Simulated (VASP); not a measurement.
# Cr (P6/mmm) in VASP: notebook, part 2 of 2

VASP 6.6.1. The steps go on from the part before.

## Step 4: Single point, LDA (12.43 Å³/atom)

This run uses another cell than the first one, of 12.43 Å³/atom.

The input, INCAR:

```
SYSTEM = Cr
  ALGO = Normal
  EDIFF = 1E-6
  ENCUT = 520
  ISIF = 2
  ISMEAR = -1
  LASPH = .True.
  LCHARG = .False.
  LREAL = .False.
  LWAVE = .False.
  NBANDS = 25
  NELM = 60
  PREC = Accurate
  SIGMA = 0.1
```

The input, KPOINTS:

```
k-points
0
Gamma
  10 10 16
  0 0 0
```

The input, POSCAR:

```
Cr
1.0
    4.3113315789      0.0000000000      0.0000000000
   -2.1556657894      3.7337226714      0.0000000000
    0.0000000000      0.0000000000      2.3158941225
Cr
3
Direct
    1.0000000000      0.0000000000      0.0000000000
    0.3333333333      0.6666666667      0.5000000000
    0.6666666667      0.3333333333      0.5000000000
```

Potentials or basis: VASP PAW LDA potentials, release 64 (Cr_pv).

Command:

```sh
$ cat potpaw_LDA.64/Cr_pv/POTCAR > POTCAR
$ mpirun -np 1 vasp_std > vasp.out
```

OUTCAR:

```text
SYSTEM = Cr
   EDIFF = 1E-6
   ENCUT = 520
   ISIF = 2
   ISMEAR = -1
   LASPH = .True.
   LREAL = .False.
   NELM = 60
   PREC = Accurate

 ion  position               nearest neighbor table
   1  0.000  0.000  0.000-   2 2.75   3 2.75   2 2.75   3 2.75   2 2.75   2 2.75   3 2.75   3 2.75
                             3 2.75   3 2.75   2 2.75   2 2.75
   2  0.333  0.667  0.500-   3 2.49   3 2.49   3 2.49   1 2.75   1 2.75   1 2.75   1 2.75   1 2.75
                             1 2.75
   3  0.667  0.333  0.500-   2 2.49   2 2.49   2 2.49   1 2.75   1 2.75   1 2.75   1 2.75   1 2.75
                             1 2.75

  LATTYP: Found a hexagonal cell.
 ALAT       =     4.3113315789
 C/A-ratio  =     0.5371644653

  Lattice vectors:

 A1 = (   4.3113315789,   0.0000000000,   0.0000000000)
 A2 = (  -2.1556657894,   3.7337226714,   0.0000000000)
 A3 = (   0.0000000000,   0.0000000000,   2.3158941225)

Analysis of symmetry for initial positions (statically):
=====================================================================
 Subroutine PRICEL returns:
 Original cell was already a primitive cell.

 Routine SETGRP: Setting up the symmetry group for a
 hexagonal supercell.

 Subroutine GETGRP returns: Found 24 space group operations
 (whereof 24 operations were pure point group operations)
 out of a pool of 24 trial point group operations.
[... 160 lines left out ...]
  free energy    TOTEN  =       -30.59542297 eV

  energy without entropy =      -30.43494645  energy(sigma->0) =      -30.51518471

 E-fermi :   9.7044     XC(G=0): -13.5467

 val. band max:        9.7018174514   @ k =   0.3000   0.3000   0.5000
 cond. band min:       9.7084911263   @ k =   0.1000   0.1000   0.5000
 fundamental gap:      0.0066736749
 Fermi energy:         9.7044426598

 k-point     1 :       0.0000    0.0000    0.0000
  band No.  band energies     occupation
      1     -33.0286      2.00000
      2     -33.0286      2.00000
      3     -33.0248      2.00000
      4     -33.0248      2.00000
      5     -32.5480      2.00000
      6     -32.5480      2.00000
[... 661 lines left out ...]
     24      11.7873      0.00000
     25      11.8551      0.00000

 [... further k-points ...]
[... 5 lines left out ...]
  --------------------------------------------------------------------------------------
  -------------------------------------------------------------------------------------
  Total       -5.5703941     -5.5703941     -5.9302067     -0.0000000     -0.0000000      0.0000000
  in kB     -239.4000956   -239.4000956   -254.8638451     -0.0000000     -0.0000000      0.0000000
  external PRESSURE =    -244.5546788 kB  Pullay stress =       0.0000000 kB

 VOLUME and BASIS-vectors are now :
 -----------------------------------------------------------------------------
  energy-cutoff  :      520.00
  volume of cell :       37.28
      direct lattice vectors                 reciprocal lattice vectors
     4.311331579  0.000000000  0.000000000     0.231946901  0.133914606  0.000000000
    -2.155665789  3.733722671  0.000000000     0.000000000  0.267829212  0.000000000
     0.000000000  0.000000000  2.315894123     0.000000000  0.000000000  0.431798669

 POSITION                                       TOTAL-FORCE (eV/Angst)
 -----------------------------------------------------------------------------------
      0.00000      0.00000      0.00000        -0.000000      0.000000      0.000000
     -0.00000      2.48915      1.15795         0.000000      0.000000      0.000000
      2.15567      1.24457      1.15795        -0.000000      0.000000     -0.000000
 -----------------------------------------------------------------------------------
    total drift:                               -0.000000      0.000000      0.000000

  FREE ENERGIE OF THE ION-ELECTRON SYSTEM (eV)
  ---------------------------------------------------
  free  energy   TOTEN  =       -30.5954229714 eV

  energy  without entropy=      -30.4349464544  energy(sigma->0) =      -30.51518471
```

OSZICAR:

```text
N       E                     dE             d eps       ncg     rms          rms(c)
DAV:   1     0.413626193794E+03    0.41363E+03   -0.20600E+04  6308   0.177E+03
DAV:   2    -0.160427073584E+02   -0.42967E+03   -0.42001E+03  6386   0.521E+02
DAV:   3    -0.349098234036E+02   -0.18867E+02   -0.18251E+02  7304   0.125E+02
DAV:   4    -0.354082199374E+02   -0.49840E+00   -0.49183E+00  7276   0.191E+01
DAV:   5    -0.354255009020E+02   -0.17281E-01   -0.17272E-01  8136   0.328E+00    0.179E+01
DAV:   6    -0.307371251689E+02    0.46884E+01   -0.30945E+01  6739   0.515E+01    0.341E+00
DAV:   7    -0.316641069826E+02   -0.92698E+00   -0.56510E+00  8304   0.251E+01    0.114E+01
DAV:   8    -0.306242396367E+02    0.10399E+01   -0.38482E+00  8073   0.137E+01    0.132E+00
DAV:   9    -0.305986540950E+02    0.25586E-01   -0.94990E-02  7068   0.301E+00    0.685E-01
DAV:  10    -0.305954001470E+02    0.32539E-02   -0.14169E-02  8339   0.140E+00    0.952E-02
DAV:  11    -0.305954261492E+02   -0.26002E-04   -0.10791E-03  7359   0.335E-01    0.520E-02
DAV:  12    -0.305954237872E+02    0.23621E-05   -0.20631E-04  8089   0.144E-01    0.176E-02
DAV:  13    -0.305954230600E+02    0.72712E-06   -0.16225E-05  8351   0.334E-02    0.848E-03
DAV:  14    -0.305954229714E+02    0.88626E-07   -0.53820E-06  6391   0.217E-02
   1 F= -.30595423E+02 E0= -.30515185E+02  d E =-.160477E+00
```

stdout:

```text
POSCAR found type information on POSCAR Cr
 POSCAR found :  1 types and       3 ions
 scaLAPACK will be used
 LDA part: xc-table for (Slater(with rela. corr.)+CA(PZ))
 , standard interpolation
 POSCAR, INCAR and KPOINTS ok, starting setup
 FFT: planning ... GRIDC
 FFT: planning ... GRID_SOFT
 FFT: planning ... GRID
 WAVECAR not read
 entering main loop
```

Run time: 2.8 min. Hardware: 1 thread of AMD EPYC 7R43 (Zen 3), shared host; peak memory 0.16 GiB.

What came out:

- Free energy: -30.5954 eV
- Pressure: -24.5 GPa
- Band gap on the k mesh: zero (bands 18 and 19 overlap by 0.73 eV)

Levels at points of the mesh, in eV from the Fermi level:
```tsv
k point	band 14	band 15	band 16	band 17	band 18	band 19	band 20	band 21	band 22	band 23
(0.00, 0.00, 0.00)	-2.01	-1.94	-1.94	-1.74	-0.32	-0.32	1.24	1.24	1.29	1.29
(0.50, 0.00, 0.00)	-2.28	-1.84	-1.71	-1.52	0.41	0.73	1.23	1.37	1.42	1.63
(0.00, 0.00, 0.50)	-2.35	-1.52	-0.89	-0.89	0.07	0.07	1.41	1.41	1.81	1.81
(0.50, 0.00, 0.50)	-1.81	-1.30	-1.21	-0.17	-0.08	0.79	0.90	1.39	1.49	2.38
```

Caveat: the cell stands under tension; the run has no spin polarisation.

## Step 5: Single point, LDA

This run uses another cell than the first one, of 11.10 Å³/atom.

The input, INCAR:

```
SYSTEM = Cr
PREC = Accurate ; ENCUT = 520
EDIFF = 1E-6 ; ISMEAR = -1
SIGMA = 0.1 ; LREAL = .False.
LASPH = .True. ; NELM = 80
ALGO = Normal ; ISIF = 2
LWAVE = .False. ; LCHARG = .False.
NBANDS = 25
```

The input, KPOINTS:

```
Automatic mesh
0
Gamma
  12 12 18
  0 0 0
```

The input, POSCAR:

```
Cr
1.0
    4.1515035880      0.0000000000      0.0000000000
   -2.0757517940      3.5953075711      0.0000000000
    0.0000000000      0.0000000000      2.2300402052
Cr
3
Direct
    1.0000000000      0.0000000000      0.0000000000
    0.3333333333      0.6666666667      0.5000000000
    0.6666666667      0.3333333333      0.5000000000
```

Command:

```sh
$ cat potpaw_LDA.64/Cr_pv/POTCAR > POTCAR
$ mpirun -np 1 vasp_std > vasp.out
```

It took 3 min on 1 thread of AMD EPYC 7R43 (Zen 3), shared host; peak memory 0.19 GiB.

It converged, with:

```
Free energy            : -30.9277 eV
Pressure               : 0.3 GPa
Band gap on the k mesh : zero (bands 18 and 19 overlap by 1.02 eV)
```

Stress tensor (GPa, compression positive):
```
0.13 0.00 0.00
0.00 0.13 0.00
0.00 0.00 0.70
```

Levels at points of the mesh, in eV from the Fermi level:
```csv
k point,band 14,band 15,band 16,band 17,band 18,band 19,band 20,band 21,band 22,band 23
"(0.00, 0.00, 0.00)",-2.27,-2.20,-2.20,-2.03,-0.41,-0.41,1.42,1.42,1.48,1.48
"(0.50, 0.00, 0.00)",-2.64,-2.19,-1.98,-1.83,0.61,0.82,1.45,1.57,1.64,1.88
"(0.00, 0.00, 0.50)",-2.47,-1.57,-1.08,-1.08,0.08,0.08,1.64,1.64,2.10,2.10
"(0.50, 0.00, 0.50)",-2.11,-1.53,-1.47,-0.20,-0.13,0.92,1.14,1.61,1.69,2.75
```

Caveat: the run has no spin polarisation. Spin polarisation is off, so any magnetic state and its effect on volume and gap are missing.

## Step 6: Single point, LDA, collinear spin, ferromagnetic start

This run uses another cell than the first one, of 11.08 Å³/atom.

The input, INCAR:

```
SYSTEM = Cr
PREC = Accurate
ENCUT = 520
EDIFF = 1E-7
ISMEAR = -1
SIGMA = 0.05
LREAL = .False.
LASPH = .True.
NELM = 150
ALGO = Normal
ISIF = 2
LWAVE = .False.
LCHARG = .False.
ISPIN = 2
MAGMOM = 1.5 1.5 1.5
LORBIT = 11
LMAXMIX = 4
NBANDS = 29
```

The input, KPOINTS:

```
regular mesh
0
Gamma
  12 12 18
  0 0 0
```

The input, POSCAR:

```
Cr
1.0
    4.1533729889      0.0000000000      0.0000000000
   -2.0766864944      3.5969265197      0.0000000000
    0.0000000000      0.0000000000      2.2258487003
Cr
3
Direct
    1.0000000000      1.0000000000      0.0000000000
    0.3333333333      0.6666666667      0.5000000000
    0.6666666667      0.3333333333      0.5000000000
```

Potentials or basis: VASP PAW LDA potentials, release 64 (Cr_pv).

Command:

```sh
$ cat potpaw_LDA.64/Cr_pv/POTCAR > POTCAR
$ mpirun -np 1 vasp_std > vasp.out
```

OUTCAR:

```text
SYSTEM = Cr
   PREC = Accurate
   ENCUT = 520
   EDIFF = 1E-7
   ISMEAR = -1
   LREAL = .False.
   LASPH = .True.
   NELM = 150
   ISIF = 2
   ISPIN = 2
   LORBIT = 11

 ion  position               nearest neighbor table
   1  0.000  0.000  0.000-   2 2.64   3 2.64   2 2.64   3 2.64   2 2.64   2 2.64   3 2.64   3 2.64
                             3 2.64   3 2.64   2 2.64   2 2.64
   2  0.333  0.667  0.500-   3 2.40   3 2.40   3 2.40   1 2.64   1 2.64   1 2.64   1 2.64   1 2.64
                             1 2.64
   3  0.667  0.333  0.500-   2 2.40   2 2.40   2 2.40   1 2.64   1 2.64   1 2.64   1 2.64   1 2.64
                             1 2.64

  LATTYP: Found a hexagonal cell.
 ALAT       =     4.1533729889
 C/A-ratio  =     0.5359135108

  Lattice vectors:

 A1 = (   4.1533729889,   0.0000000000,   0.0000000000)
 A2 = (  -2.0766864944,   3.5969265197,   0.0000000000)
 A3 = (   0.0000000000,   0.0000000000,   2.2258487003)

Analysis of symmetry for initial positions (statically):
=====================================================================
 Subroutine PRICEL returns:
 Original cell was already a primitive cell.

 Routine SETGRP: Setting up the symmetry group for a
 hexagonal supercell.

 Subroutine GETGRP returns: Found 24 space group operations
 (whereof 24 operations were pure point group operations)
 out of a pool of 24 trial point group operations.

The static configuration has the point symmetry D_6h.

Analysis of symmetry for dynamics (positions and initial velocities):
=====================================================================
 Subroutine PRICEL returns:
 Original cell was already a primitive cell.

 Routine SETGRP: Setting up the symmetry group for a
 hexagonal supercell.

 Subroutine GETGRP returns: Found 24 space group operations
 (whereof 24 operations were pure point group operations)
 out of a pool of 24 trial point group operations.

The dynamic configuration has the point symmetry D_6h.

Analysis of structural, dynamic, and magnetic symmetry:
[... 154 lines left out ...]
  ---------------------------------------------------
  ext. energy  EPLUGINS =         0.00000000
  ---------------------------------------------------
  free energy    TOTEN  =       -30.86890394 eV

  energy without entropy =      -30.82636778  energy(sigma->0) =      -30.84763586

 E-fermi :  11.3224     XC(G=0): -14.2113

 val. band max:       11.3198337182   @ k =   0.4167  -0.0000   0.4444
 cond. band min:      11.3245428868   @ k =   0.1667   0.0833   0.0000
 fundamental gap:      0.0047091685
 Fermi energy:        11.3223682979

 spin component 1

 k-point     1 :       0.0000    0.0000    0.0000
  band No.  band energies     occupation
      1     -31.4858      1.00000
      2     -31.4858      1.00000
      3     -31.4685      1.00000
      4     -31.4685      1.00000
      5     -30.7956      1.00000
      6     -30.7956      1.00000
[... 757 lines left out ...]
     28      16.9301      0.00000
     29      17.0716      0.00000

 [... further k-points ...]

 spin component 2

 k-point     1 :       0.0000    0.0000    0.0000
  band No.  band energies     occupation
      1     -31.4851      1.00000
      2     -31.4851      1.00000
      3     -31.4683      1.00000
      4     -31.4683      1.00000
      5     -30.7950      1.00000
      6     -30.7950      1.00000
[... 757 lines left out ...]
     28      16.8398      0.00000
     29      17.0715      0.00000

 [... further k-points ...]
[... 5 lines left out ...]
  --------------------------------------------------------------------------------------
  -------------------------------------------------------------------------------------
  Total        0.0136782      0.0136782      0.1478915      0.0000000      0.0000000      0.0000000
  in kB        0.6590376      0.6590376      7.1256684      0.0000000      0.0000000      0.0000000
  external PRESSURE =       2.8145812 kB  Pullay stress =       0.0000000 kB

 VOLUME and BASIS-vectors are now :
 -----------------------------------------------------------------------------
  energy-cutoff  :      520.00
  volume of cell :       33.25
      direct lattice vectors                 reciprocal lattice vectors
     4.153372989  0.000000000  0.000000000     0.240768167  0.139007566  0.000000000
    -2.076686494  3.596926520  0.000000000     0.000000000  0.278015132  0.000000000
     0.000000000  0.000000000  2.225848700     0.000000000  0.000000000  0.449266835

 POSITION                                       TOTAL-FORCE (eV/Angst)
 -----------------------------------------------------------------------------------
      0.00000      0.00000      0.00000         0.000000      0.000000     -0.000000
     -0.00000      2.39795      1.11292        -0.000000      0.000000      0.000000
      2.07669      1.19898      1.11292         0.000000     -0.000000     -0.000000
 -----------------------------------------------------------------------------------
    total drift:                               -0.000000      0.000000      0.000000

  FREE ENERGIE OF THE ION-ELECTRON SYSTEM (eV)
  ---------------------------------------------------
  free  energy   TOTEN  =       -30.8689039355 eV

  energy  without entropy=      -30.8263677759  energy(sigma->0) =      -30.84763586

 total charge

# of ion       s       p       d       tot
------------------------------------------
    1        0.432   6.416   4.309  11.158
    2        0.444   6.395   4.390  11.228
    3        0.444   6.395   4.390  11.228
--------------------------------------------------
tot          1.320  19.206  13.088  33.614

 magnetization (x)

# of ion       s       p       d       tot
------------------------------------------
    1       -0.000  -0.000   0.000   0.000
    2        0.000   0.000   0.000   0.000
    3        0.000   0.000   0.000   0.000
--------------------------------------------------
tot          0.000   0.000   0.001   0.001
```

Wall time 3.6 min (1 thread of Intel Xeon Platinum 8259CL at 2.50GHz (Skylake/Cascade Lake), shared host); peak memory 0.33 GiB.

Results:

* Free energy: -30.8689 eV
* Pressure: 0.3 GPa
* Band gap on the k mesh: zero (filled and empty bands overlap)
* Net moment: 0.00 μB per cell
* Valence electrons inside the program's atomic spheres: Cr 11.16, 11.23 (each value once)

Stress tensor (GPa, compression positive):
```
0.07 0.00 0.00
0.00 0.07 0.00
0.00 0.00 0.71
```

## Step 7: The runs side by side

| cell | k mesh | gap on the mesh (eV) | pressure (GPa) |
| --- | --- | --- | --- |
| a = 4.206, b = 4.206, c = 2.259 Å, angles 90.0, 90.0, 120.0°, 3 atoms | 10 × 10 × 16 | none | -9.8 |
| a = 4.259, b = 4.259, c = 2.288 Å, angles 90.0, 90.0, 120.0°, 3 atoms | 10 × 10 × 16 | none | -17.9 |
| a = 4.311, b = 4.311, c = 2.316 Å, angles 90.0, 90.0, 120.0°, 3 atoms | 10 × 10 × 16 | none | -24.5 |
| a = 4.152, b = 4.152, c = 2.230 Å, angles 90.0, 90.0, 120.0°, 3 atoms | 12 × 12 × 18 | none | 0.3 |

Alike in all rows: task single point; level LDA; potentials or basis VASP PAW LDA potentials, release 64 (Cr_pv); no spin polarisation; cutoff (eV) 520; smearing fermi-dirac 0.1 eV.

Caveats: the run has no spin polarisation; the cell stands under tension (at least some runs).

Total energies depend on the potentials used, so only differences within one code and one set of settings carry meaning.
